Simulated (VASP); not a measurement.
# ZnCd2SeS2 (P4/mmm) in VASP: further runs

ZnCd2SeS2 is run at these levels: PBE; tasks: single point, relaxation of cell and atoms.

Program: VASP 6.6.1. These are calculated values, not measurements. Logs are shortened: lines on timing, memory, paths and dates and some standing lists are left out, and cuts for length are marked.

## 1. The cell of the first run

Symmetry: P4/mmm, No. 123, tetragonal system. Conventional cell: a = 4.694 Å, b = 4.694 Å, c = 6.137 Å, α = 90.00°, β = 90.00°, γ = 90.00°. Zn (site symmetry 4/mmm) has 4 S at 2.35 Å and 2 Se at 3.07 Å within 3.1 Å. Within 3.8 Å of Cd (site symmetry 4mm) lie 2 Cd at 2.83 to 3.31 Å and 4 S at 2.87 Å and 4 Se at 3.61 Å and 4 Zn at 3.71 Å. Se (site symmetry 4/mmm) has 2 Zn at 3.07 Å and 8 Cd at 3.61 Å and 8 S at 3.86 Å within 4.0 Å. S (site symmetry mmm) has 2 Zn at 2.35 Å and 4 Cd at 2.87 Å within 3.1 Å.

The cell was generated, and may not be a known phase.

## 2. Single point, PBE

Contents of INCAR:

```
SYSTEM = ZnCd2SeS2
PREC = Accurate
ENCUT = 500
EDIFF = 1E-6
ISMEAR = 0
SIGMA = 0.15
LREAL = .FALSE.
LASPH = .TRUE.
NELM = 120
ALGO = Normal
ISIF = 2
LWAVE = .FALSE.
LCHARG = .TRUE.
GGA = PE
LELF = .TRUE.
LVHAR = .TRUE.
NBANDS = 36
GGA_COMPAT = .FALSE.
```

Contents of KPOINTS:

```
Automatic mesh
0
G
  3 3 2
  0 0 0
```

Contents of POSCAR:

```
ZnCd2SeS2
1.0
    4.6938664371      0.0000000000      0.0000000000
    0.0000000000      4.6938664371      0.0000000000
    0.0000000000      0.0000000000      6.1370640893
Zn Cd Se S
1 2 1 2
Direct
    0.5000000000      0.5000000000      0.0000000000
    0.0000000000      0.0000000000      0.2695421698
    0.0000000000      0.0000000000      0.7304578302
    0.5000000000      0.5000000000      0.5000000000
    0.0000000000      0.5000000000      0.0000000000
    0.5000000000      0.0000000000      0.0000000000
```

Potentials or basis: VASP PAW PBE potentials, release 64 (Zn, Cd, Se, S).

On the command line:

```console
$ cat potpaw_PBE.64/Zn/POTCAR potpaw_PBE.64/Cd/POTCAR potpaw_PBE.64/Se/POTCAR potpaw_PBE.64/S/POTCAR > POTCAR
$ mpirun -np 1 vasp_std > vasp.out
```

OUTCAR:

```text
SYSTEM = ZnCd2SeS2
   PREC = Accurate
   ENCUT = 500
   EDIFF = 1E-6
   ISMEAR = 0
   LREAL = .FALSE.
   LASPH = .TRUE.
   NELM = 120
   ISIF = 2
   GGA = PE

 ion  position               nearest neighbor table
   1  0.500  0.500  0.000-   5 2.35   6 2.35   6 2.35   5 2.35
   2  0.000  0.000  0.270-   3 2.83   5 2.87   6 2.87   5 2.87   6 2.87   3 3.31
   3  0.000  0.000  0.730-   2 2.83   5 2.87   6 2.87   5 2.87   6 2.87   2 3.31
   4  0.500  0.500  0.500-
   5  0.000  0.500  0.000-   1 2.35   1 2.35   3 2.87   2 2.87   3 2.87   2 2.87
   6  0.500  0.000  0.000-   1 2.35   1 2.35   3 2.87   2 2.87   2 2.87   3 2.87

  LATTYP: Found a simple tetragonal cell.
 ALAT       =     4.6938664371
 C/A-ratio  =     1.3074645756

  Lattice vectors:

 A1 = (   4.6938664371,   0.0000000000,   0.0000000000)
 A2 = (   0.0000000000,   4.6938664371,   0.0000000000)
 A3 = (   0.0000000000,   0.0000000000,   6.1370640893)

Analysis of symmetry for initial positions (statically):
=====================================================================
 Subroutine PRICEL returns:
 Original cell was already a primitive cell.

 Routine SETGRP: Setting up the symmetry group for a
 simple tetragonal supercell.

 Subroutine GETGRP returns: Found 16 space group operations
 (whereof 16 operations were pure point group operations)
 out of a pool of 16 trial point group operations.

The static configuration has the point symmetry D_4h.

Analysis of symmetry for dynamics (positions and initial velocities):
=====================================================================
 Subroutine PRICEL returns:
 Original cell was already a primitive cell.

 Routine SETGRP: Setting up the symmetry group for a
 simple tetragonal supercell.

 Subroutine GETGRP returns: Found 16 space group operations
 (whereof 16 operations were pure point group operations)
 out of a pool of 16 trial point group operations.

The dynamic configuration has the point symmetry D_4h.

 Subroutine INISYM returns: Found 16 space group operations
 (whereof 16 operations are pure point group operations),
 and found     1 'primitive' translations

----------------------------------------------------------------------------------------

                                     Primitive cell

  volume of cell :     135.2141

  direct lattice vectors                    reciprocal lattice vectors
     4.693866437  0.000000000  0.000000000     0.213043983  0.000000000  0.000000000
     0.000000000  4.693866437  0.000000000     0.000000000  0.213043983  0.000000000
     0.000000000  0.000000000  6.137064089     0.000000000  0.000000000  0.162944363
[... 79 lines left out ...]
   ISIF   =      2    stress and relaxation
   ISYM   =      2    0-nonsym 1-usesym 2-fastsym
   POTIM  = 0.5000    time-step for ionic-motion
   TEBEG  =    0.0;   TEEND  =   0.0 temperature during run
   PSTRESS=    0.0 pullay stress
   NELECT =      54.0000    total number of electrons
   NUPDOWN=      -1.0000    fix difference up-down
   EMIN   =  10.00;   EMAX   =-10.00  energy-range for DOS
   EFERMI =   0.00;   METHOD = LEGACY
   ISMEAR =     0;   SIGMA  =   0.15  broadening in eV -4-tet -1-fermi 0-gaus
   EFERMI_NEDOS =   21; number of points for ismear=-14 and -15
   IALGO  =     38    algorithm
   IMIX   =      4    mixing-type and parameters
     AMIX     =   0.40;   BMIX     =  1.00
     AMIX_MAG =   1.60;   BMIX_MAG =  1.00
  volume/ion in A,a.u.               =      22.54       152.08
  Fermi-wavevector in a.u.,A,eV,Ry     =   1.205587  2.278230 19.775266  1.453441
  Thomas-Fermi vector in A             =   2.341279
   LORBIT       =      0    0 simple, 1 ext, 2 COOP (PROOUT), +10 PAW based schemes
   GGA     = PE    functional components
   LHFCALC =     F    Hartree Fock is set to
   AEXX    =    0.0000 exact exchange contribution
   IVDW    =     0    specifies the selected vdW correction
   LEPSILON=     F    determine dielectric tensor
   LRPA    =     F    only Hartree local field effects (RPA)
 non-spin polarized calculation
 Gauss-broadening in eV      SIGMA  =   0.15
  energy-cutoff  :      500.00
  volume of cell :      135.21
 maximum number of plane-waves:      3446
 NGX is ok and might be reduce to    36
   NGX = 17   NGY = 17   NGZ = 23

 number of electron      53.9999983 magnetization

 Free energy of the ion-electron system (eV)
  ---------------------------------------------------
  ext. energy  EPLUGINS =         0.00000000
  ---------------------------------------------------
  free energy    TOTEN  =       -14.39251668 eV

  energy without entropy =      -14.30208195  energy(sigma->0) =      -14.34729931

 E-fermi :   2.0929     XC(G=0):  -9.8297

 val. band max:        2.0864907328   @ k =   0.3333   0.3333   0.5000
 cond. band min:       2.5320166293   @ k =   0.0000   0.0000   0.0000
 fundamental gap:      0.4455258964
 Fermi energy:         2.0929225799

 k-point     1 :       0.0000    0.0000    0.0000
  band No.  band energies     occupation
      1     -11.3705      2.00000
      2      -9.6579      2.00000
      3      -8.9647      2.00000
      4      -6.5355      2.00000
      5      -6.3082      2.00000
      6      -6.3082      2.00000
[... 223 lines left out ...]
     35       8.7435      0.00000
     36       8.9626      0.00000

------------------------ aborting loop because EDIFF is reached ----------------------------------------

  FORCE on cell =-STRESS in cart. coord.  units (eV):
  Direction    XX          YY          ZZ          XY          YZ          ZX
  --------------------------------------------------------------------------------------
  -------------------------------------------------------------------------------------
  Total       -0.0623564     -0.0623564     -0.3806412      0.0000000     -0.0000000      0.0000000
  in kB       -0.7388729     -0.7388729     -4.5102877      0.0000000     -0.0000000      0.0000000
  external PRESSURE =      -1.9960112 kB  Pullay stress =       0.0000000 kB

 VOLUME and BASIS-vectors are now :
 -----------------------------------------------------------------------------
  energy-cutoff  :      500.00
  volume of cell :      135.21
      direct lattice vectors                 reciprocal lattice vectors
     4.693866437  0.000000000  0.000000000     0.213043983  0.000000000  0.000000000
     0.000000000  4.693866437  0.000000000     0.000000000  0.213043983  0.000000000
     0.000000000  0.000000000  6.137064089     0.000000000  0.000000000  0.162944363

 POSITION                                       TOTAL-FORCE (eV/Angst)
 -----------------------------------------------------------------------------------
      2.34693      2.34693      0.00000         0.000000      0.000000      0.000000
      0.00000      0.00000      1.65420        -0.000000      0.000000      0.042336
      0.00000      0.00000      4.48287         0.000000      0.000000     -0.042336
      2.34693      2.34693      3.06853         0.000000      0.000000      0.000000
      0.00000      2.34693      0.00000         0.000000      0.000000      0.000000
      2.34693      0.00000      0.00000         0.000000      0.000000      0.000000
 -----------------------------------------------------------------------------------
    total drift:                                0.000000      0.000000     -0.000000

  FREE ENERGIE OF THE ION-ELECTRON SYSTEM (eV)
  ---------------------------------------------------
  free  energy   TOTEN  =       -14.3925166788 eV

  energy  without entropy=      -14.3020819509  energy(sigma->0) =      -14.34729931
```

Wall time 84 s (1 thread of AMD EPYC 7R13, shared host); peak memory 0.25 GiB.

What came out:

```
Free energy            : -14.3925 eV
Pressure               : -0.2 GPa
Largest force          : 0.042 eV/Å
Band gap on the k mesh : zero (bands 27 and 28 overlap by 0.43 eV)
```

Forces in eV/Å, atoms in the order of the input:
```
Zn   0.000  0.000  0.000
Cd   0.000  0.000  0.042
Cd   0.000  0.000 -0.042
Se   0.000  0.000  0.000
S    0.000  0.000  0.000
S    0.000  0.000  0.000
```

Stress tensor (GPa, compression positive):
```
-0.07  0.00  0.00
 0.00 -0.07  0.00
 0.00  0.00 -0.45
```

Caveat: the k points lie up to 0.51 Å⁻¹ apart; semilocal functionals underestimate gaps, and a narrow one can read as zero.

## 3. Single point, PBE

This run uses another cell than the first one, of 24.55 Å³/atom.

Contents of INCAR:

```
PREC = Accurate ; ENCUT = 500
EDIFF = 1E-6 ; ISMEAR = 0
SIGMA = 0.15 ; LREAL = False
LASPH = True ; NELM = 120
ALGO = Normal ; ISIF = 2
LWAVE = False ; LCHARG = False
GGA = PE ; NBANDS = 36
GGA_COMPAT = False
```

Contents of KPOINTS:

```
regular mesh
0
Gamma
  3 3 2
```

Contents of POSCAR:

```
ZnCd2SeS2
1.0
    5.2214042118      0.0000000000      0.0000000000
    0.0000000000      5.2214042118      0.0000000000
    0.0000000000      0.0000000000      5.4030298950
Zn Cd Se S
1 2 1 2
Direct
    0.0000000000      0.0000000000      0.5000000000
    0.0000000000      0.5000000000      0.0000000000
    0.5000000000      0.0000000000      0.0000000000
    0.0000000000      0.0000000000      0.0000000000
    0.5000000000      0.5000000000      0.2603670455
    0.5000000000      0.5000000000      0.7396329545
```

Potentials or basis: VASP PAW PBE potentials, release 64 (Zn, Cd, Se, S).

On the command line:

```console
$ cat potpaw_PBE.64/Zn/POTCAR potpaw_PBE.64/Cd/POTCAR potpaw_PBE.64/Se/POTCAR potpaw_PBE.64/S/POTCAR > POTCAR
$ mpirun -np 1 vasp_std > vasp.out
```

Run time: 66 s. Hardware: 1 thread of AMD EPYC 7R13, shared host; peak memory 0.26 GiB.

It converged, with:

* Free energy: -14.3864 eV
* Pressure: 0.3 GPa
* Largest force: 0.027 eV/Å
* Band gap on the k mesh: zero (bands 27 and 28 overlap by 0.54 eV)

Forces on the atoms (eV/Å):
```
Zn   0.000  0.000  0.000
Cd   0.000  0.000  0.000
Cd   0.000  0.000  0.000
Se   0.000  0.000  0.000
S    0.000  0.000 -0.027
S    0.000  0.000  0.027
```

Stress tensor (GPa, compression positive):
```
0.48 0.00 0.00
0.00 0.48 0.00
0.00 0.00 0.09
```

Levels at points of the mesh, in eV from the Fermi level:
| k point | band 25 | band 26 | band 27 | band 28 | band 29 | band 30 |
| --- | --- | --- | --- | --- | --- | --- |
| (0.00, 0.00, 0.00) | -1.98 | -0.82 | -0.05 | -0.05 | 0.71 | 3.72 |
| (0.00, 0.00, 0.50) | -1.38 | -1.13 | -1.06 | -0.58 | 1.00 | 1.69 |

Caveat: the k points lie up to 0.58 Å⁻¹ apart, too coarse for converged energies and pressures of a metal; semilocal functionals underestimate gaps, and a narrow one can read as zero.

## 4. Single point, PBE

This run uses another cell than the first one, of 26.67 Å³/atom.

Contents of INCAR:

```
PREC = Accurate ; ENCUT = 500
EDIFF = 1E-6 ; ISMEAR = 0
SIGMA = 0.15 ; LREAL = F
LASPH = T ; NELM = 120
ALGO = Normal ; ISIF = 2
LWAVE = F ; LCHARG = F
GGA = PE ; NBANDS = 36
GGA_COMPAT = F
```

KPOINTS is that of step 3.

Contents of POSCAR:

```
ZnCd2SeS2
1.0
    4.4541719302      0.0000000000      0.0000000000
    0.0000000000      4.4541719302      0.0000000000
    0.0000000000      0.0000000000      8.0666550421
Zn Cd Se S
1 2 1 2
Direct
    0.5000000000      0.5000000000      0.5000000000
    0.5000000000      0.5000000000      0.8325612999
    0.5000000000      0.5000000000      0.1674387001
    0.0000000000      0.0000000000      0.0000000000
    0.0000000000      0.5000000000      0.5000000000
    0.5000000000      0.0000000000      0.5000000000
```

Potentials or basis: VASP PAW PBE potentials, release 64 (Zn, Cd, Se, S).

On the command line:

```console
$ cat potpaw_PBE.64/Zn/POTCAR potpaw_PBE.64/Cd/POTCAR potpaw_PBE.64/Se/POTCAR potpaw_PBE.64/S/POTCAR > POTCAR
$ mpirun -np 1 vasp_std > vasp.out
```

OUTCAR:

```text
PREC = Accurate
   ENCUT = 500
   EDIFF = 1E-6
   ISMEAR = 0
   LREAL = F
   LASPH = T
   NELM = 120
   ISIF = 2
   GGA = PE

 ion  position               nearest neighbor table
   1  0.500  0.500  0.500-   5 2.23   6 2.23   6 2.23   5 2.23   2 2.68   3 2.68
   2  0.500  0.500  0.833-   1 2.68   3 2.70
   3  0.500  0.500  0.167-   1 2.68   2 2.70
   4  0.000  0.000  0.000-
   5  0.000  0.500  0.500-   1 2.23   1 2.23
   6  0.500  0.000  0.500-   1 2.23   1 2.23

  LATTYP: Found a simple tetragonal cell.
 ALAT       =     4.4541719302
 C/A-ratio  =     1.8110336037

  Lattice vectors:

 A1 = (   4.4541719302,   0.0000000000,   0.0000000000)
 A2 = (   0.0000000000,   4.4541719302,   0.0000000000)
 A3 = (   0.0000000000,   0.0000000000,   8.0666550421)

Analysis of symmetry for initial positions (statically):
=====================================================================
 Subroutine PRICEL returns:
 Original cell was already a primitive cell.

 Routine SETGRP: Setting up the symmetry group for a
 simple tetragonal supercell.
[... 157 lines left out ...]

 val. band max:        0.9956726664   @ k =   0.3333   0.3333   0.0000
 cond. band min:       1.0473095027   @ k =   0.0000   0.0000   0.5000
 fundamental gap:      0.0516368362
 Fermi energy:         1.0230864605

 k-point     1 :       0.0000    0.0000    0.0000
  band No.  band energies     occupation
      1     -12.5487      2.00000
      2     -10.6114      2.00000
      3     -10.3407      2.00000
      4      -8.1542      2.00000
      5      -7.5520      2.00000
      6      -7.5520      2.00000
[... 223 lines left out ...]
     35       6.9436      0.00000
     36       7.5875      0.00000

------------------------ aborting loop because EDIFF is reached ----------------------------------------

  FORCE on cell =-STRESS in cart. coord.  units (eV):
  Direction    XX          YY          ZZ          XY          YZ          ZX
  --------------------------------------------------------------------------------------
  -------------------------------------------------------------------------------------
  Total        0.4958464      0.4958464      0.6801783      0.0000000     -0.0000000      0.0000000
  in kB        4.9639834      4.9639834      6.8093543      0.0000000     -0.0000000      0.0000000
  external PRESSURE =       5.5791071 kB  Pullay stress =       0.0000000 kB

 VOLUME and BASIS-vectors are now :
 -----------------------------------------------------------------------------
  energy-cutoff  :      500.00
  volume of cell :      160.04
      direct lattice vectors                 reciprocal lattice vectors
     4.454171930  0.000000000  0.000000000     0.224508622  0.000000000  0.000000000
     0.000000000  4.454171930  0.000000000     0.000000000  0.224508622  0.000000000
     0.000000000  0.000000000  8.066655042     0.000000000  0.000000000  0.123967121

 POSITION                                       TOTAL-FORCE (eV/Angst)
 -----------------------------------------------------------------------------------
      2.22709      2.22709      4.03333         0.000000      0.000000      0.000000
      2.22709      2.22709      6.71598         0.000000     -0.000000      0.041997
      2.22709      2.22709      1.35067         0.000000      0.000000     -0.041997
      0.00000      0.00000      0.00000         0.000000      0.000000      0.000000
      0.00000      2.22709      4.03333         0.000000      0.000000      0.000000
      2.22709      0.00000      4.03333         0.000000      0.000000      0.000000
 -----------------------------------------------------------------------------------
    total drift:                                0.000000     -0.000000     -0.000000

  FREE ENERGIE OF THE ION-ELECTRON SYSTEM (eV)
  ---------------------------------------------------
  free  energy   TOTEN  =       -12.1603348753 eV

  energy  without entropy=      -12.1009218209  energy(sigma->0) =      -12.13062835
```

OSZICAR:

```text
N       E                     dE             d eps       ncg     rms          rms(c)
DAV:   1     0.389319883416E+03    0.38932E+03   -0.24790E+04   432   0.143E+03
DAV:   2     0.207275988799E+02   -0.36859E+03   -0.35434E+03   452   0.349E+02
DAV:   3    -0.135691696866E+02   -0.34297E+02   -0.33585E+02   520   0.105E+02
DAV:   4    -0.144736615403E+02   -0.90449E+00   -0.89151E+00   468   0.158E+01
DAV:   5    -0.144876168366E+02   -0.13955E-01   -0.13943E-01   492   0.202E+00    0.123E+01
DAV:   6    -0.122465437433E+02    0.22411E+01   -0.85746E+00   568   0.360E+01    0.107E+01
DAV:   7    -0.121962611087E+02    0.50283E-01   -0.13590E+00   496   0.162E+01    0.552E+00
DAV:   8    -0.122203358290E+02   -0.24075E-01   -0.53016E-01   504   0.385E+00    0.177E+00
DAV:   9    -0.121590636508E+02    0.61272E-01   -0.78546E-02   500   0.308E+00    0.559E-01
DAV:  10    -0.121599809857E+02   -0.91733E-03   -0.12936E-02   468   0.731E-01    0.276E-01
DAV:  11    -0.121602671962E+02   -0.28621E-03   -0.75168E-04   508   0.181E-01    0.146E-01
DAV:  12    -0.121603783091E+02   -0.11111E-03   -0.48540E-04   484   0.151E-01    0.396E-02
DAV:  13    -0.121603338287E+02    0.44480E-04   -0.55003E-05   540   0.658E-02    0.176E-02
DAV:  14    -0.121603344573E+02   -0.62858E-06   -0.13411E-05   484   0.289E-02    0.597E-03
DAV:  15    -0.121603348753E+02   -0.41805E-06   -0.21650E-06   376   0.207E-02
   1 F= -.12160335E+02 E0= -.12130628E+02  d E =-.594131E-01
```

stdout:

```text
POSCAR found type information on POSCAR ZnCdSeS
 POSCAR found :  4 types and       6 ions
 scaLAPACK will be used
 LDA part: xc-table for (Slater+PW92), standard interpolation
 POSCAR, INCAR and KPOINTS ok, starting setup
 FFT: planning ... GRIDC
 FFT: planning ... GRID_SOFT
 FFT: planning ... GRID
 WAVECAR not read
 entering main loop
```

Wall time 70 s (1 thread of Intel Xeon (Emerald Rapids), shared host); peak memory 0.25 GiB.

What came out:

- Free energy: -12.1603 eV
- Pressure: 0.6 GPa
- Largest force: 0.042 eV/Å
- Band gap on the k mesh: zero (filled and empty bands touch)

Forces in eV/Å, atoms in the order of the input:
```
Zn   0.000  0.000  0.000
Cd   0.000  0.000  0.042
Cd   0.000  0.000 -0.042
Se   0.000  0.000  0.000
S    0.000  0.000  0.000
S    0.000  0.000  0.000
```

Caveat: the k points lie up to 0.47 Å⁻¹ apart; semilocal functionals underestimate gaps, and a narrow one can read as zero.

[end of part 1 of 2]

The gap in the log of VASP goes by the Fermi energy; the results here count the filled bands.